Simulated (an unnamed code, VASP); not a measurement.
TaF3 in VASP and in the unnamed code

INCAR

```
SYSTEM = TaF3
ALGO     = Normal         ! electronic algorithm
EDIFF    = 1E-6           ! SCF threshold, eV
ENCUT    = 600            ! plane-wave cutoff, eV
GGA_COMPAT= .FALSE.      
ISIF     = 2              ! what is computed and relaxed
ISMEAR   = -1             ! smearing method
LASPH    = .TRUE.         ! aspherical terms in the spheres
LCHARG   = .TRUE.         ! write CHGCAR
LELF     = .TRUE.         ! ELF
LREAL    = .FALSE.        ! projectors in reciprocal space
LVHAR    = .TRUE.       
LWAVE    = .FALSE.        ! write WAVECAR
NBANDS   = 24             ! bands
NELM     = 120            ! most SCF steps
PREC     = Accurate       ! precision mode
SIGMA    = 0.15           ! smearing width, eV
```

KPOINTS

```
k-points
0
G
  8 8 8
  0 0 0
```

File POSCAR:

```
TaF3
1.0
    4.2499789200      0.0000000000      0.0000000000
    0.0000000000      4.2499789200      0.0000000000
    0.0000000000      0.0000000000      4.1666460000
Ta F
1 3
Direct
    0.0000000000      0.0000000000      0.0000000000
    0.0000000000      0.5000000000      0.0000000000
    0.5000000000      0.0000000000      0.0000000000
    0.0000000000      0.0000000000      0.5000000000
```

Input for the unnamed code:

```yaml
crystal:
  lattice:
    - [4.24997892, 0.0, 0.0]
    - [0.0, 4.24997892, 0.0]
    - [0.0, 0.0, 4.166646]
  atoms:
    - { symbol: Ta, position: [0.0, 0.0, 0.0] }
    - { symbol: F, position: [0.0, 0.5, 0.0] }
    - { symbol: F, position: [0.5, 0.0, 0.0] }
    - { symbol: F, position: [0.0, 0.0, 0.5] }
basis:
  ecutwfc: 489.804952427784
kpoints:
  mp_grid:
    grid: [8, 8, 8]
hamiltonian:
  xc: lda
scf:
  occupations:
    method: fermi_dirac
    width: 0.15
output:
  stress: true
```

Alike in both runs: task single point; functional LDA; k mesh 8 × 8 × 8; occupations fermi-dirac, width 0.15 eV; no spin polarisation.

|  | VASP | unnamed code |
| --- | --- | --- |
| version | VASP 6.6.1 | unnamed code |
| potentials or method | VASP PAW LDA potentials, release 64 (Ta_pv, F), cutoff 600 eV | plane waves, PAW |
| valence electrons in the cell | 32 | 34 |

VASP gave:

```
pressure (GPa)                                                : -12.2
traceless stress, the component that is largest in VASP (GPa) : 2.25
```

Question: Which values does the unnamed code return?

Answer: Pressure (GPa): -12.2; traceless stress, the component that is largest in VASP (GPa): 2.21.

LDA's correlation is that of Perdew and Zunger in VASP and of Perdew and Wang (1992) in the unnamed code. VASP's potentials hold 32 valence electrons a cell and the unnamed code's 34, so a difference there can come from the potentials and not from the codes.

Spin-orbit coupling is off throughout.
